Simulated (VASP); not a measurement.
A run of VASP 6.6.1:

The input POSCAR:

```
SiNi
1.0
    5.0985359510      0.0000000000      0.0000000000
    0.0000000000      3.3500678453      0.0000000000
    0.0000000000      0.0000000000      5.5732026690
Si Ni
4 4
Direct
    0.3215943880      0.7500000000      0.0834895281
    0.1784056120      0.2500000000      0.5834895281
    0.8215943880      0.7500000000      0.4165104719
    0.6784056120      0.2500000000      0.9165104719
    0.0078301223      0.2500000000      0.1889806773
    0.4921698777      0.7500000000      0.6889806773
    0.5078301223      0.2500000000      0.3110193227
    0.9921698777      0.7500000000      0.8110193227
```

Contents of INCAR.step1:

```
  PREC = Accurate
  ENCUT = 520
  ISMEAR = 0
  SIGMA = 0.05
  LREAL = F
  LASPH = T
  NELM = 60
  NBANDS = 38
  GGA = PE
  ALGO = Normal
  EDIFF = 1E-4
  LWAVE = T
  LCHARG = F
```

File INCAR.step2:

```
  PREC = Accurate
  ENCUT = 520
  EDIFF = 1E-6
  ISMEAR = 0
  SIGMA = 0.05
  LREAL = F
  LASPH = T
  NELM = 60
  ALGO = Normal
  ISIF = 2
  LWAVE = F
  LCHARG = T
  METAGGA = R2SCAN
  LMIXTAU = T
  LELF = T
  LVHAR = T
  NBANDS = 38
  ISTART = 1
```

The input KPOINTS:

```
Automatic mesh
0
Gamma
  8 10 6
```

Potentials or basis: VASP PAW PBE potentials, release 64 (Si, Ni).

Launch:

```sh
$ cat potpaw_PBE.64/Si/POTCAR potpaw_PBE.64/Ni/POTCAR > POTCAR
$ cp INCAR.step1 INCAR
$ mpirun -np 1 vasp_std > vasp.out
$ cp INCAR.step2 INCAR
$ mpirun -np 1 vasp_std > vasp.out
```

Hardware: 1 thread of Intel(R) Xeon(R) Platinum 8559C (Emerald Rapids), on a shared host.

Problem. Estimate the wall time of this run.

Solution. It took 16 min on 1 thread of Intel(R) Xeon(R) Platinum 8559C (Emerald Rapids), on a shared host, peak memory 0.44 GiB. Counts: k points 120.
